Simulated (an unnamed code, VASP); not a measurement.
# Two plane-wave programs on TaTiTe4

```
Ta Te Ti
1.0
     3.73631    0.00000    0.00000
    -1.86815    3.23574    0.00000
     0.00000    0.00000   14.13278
Ta Te Ti
1 4 1
Direct
  0.00000 0.00000 0.00000
  0.66667 0.33333 0.87191
  0.66667 0.33333 0.37710
  0.33333 0.66667 0.62290
  0.33333 0.66667 0.12809
  0.00000 0.00000 0.50000
```

Alike in both runs: task single point; functional LDA; k mesh 6 × 6 × 2; occupations gaussian, width 0.05 eV; collinear spin.

|  | VASP | unnamed code |
| --- | --- | --- |
| version | VASP 6.6.1 | unnamed code |
| potentials or method | VASP PAW LDA potentials, release 64 (Ta_pv, Te, Ti_sv) | scalar-relativistic, plane waves, PAW |
| plane-wave cutoff (eV) | 520 | 420 |
| valence electrons in the cell | 47 | 89 |

```tsv
	VASP	unnamed code	unnamed code less VASP
gap on the k mesh at the Fermi level (eV)	none	none	-
pressure (GPa)	-4.5	-4.7	-0.16
traceless stress, the component that is largest in VASP (GPa)	-0.25	-0.32	-0.062
rms of the force components (eV/Å)	0.188	0.208	+0.0200
```

LDA's correlation is that of Perdew and Zunger in VASP and of Perdew and Wang (1992) in the unnamed code. Atom by atom the forces differ by 0.020 eV/Å (rms over components). A gap of «none» marks a metal or a gap that the smearing closes. VASP's potentials hold 47 valence electrons a cell and the unnamed code's 89, so a difference there can come from the potentials and not from the codes. The unnamed code's warnings: seeded moment not kept, specified occupation not kept, symmetry narrowed by occupation matrices.

Neither program's run includes spin-orbit coupling.

Time and hardware:

- unnamed code: 23 s of wall time on 4 threads of an Intel Xeon 6975P-C (Granite Rapids), started by `dft run input.yaml --threads 4 --pin off --max-ram 6144MiB --backend cpu --events-out ev --progress --plain --runs-dir out`.

Each run was timed once on a host shared with other jobs, which can slow it. A time includes anything else that the run computed. The unnamed code was a development build.
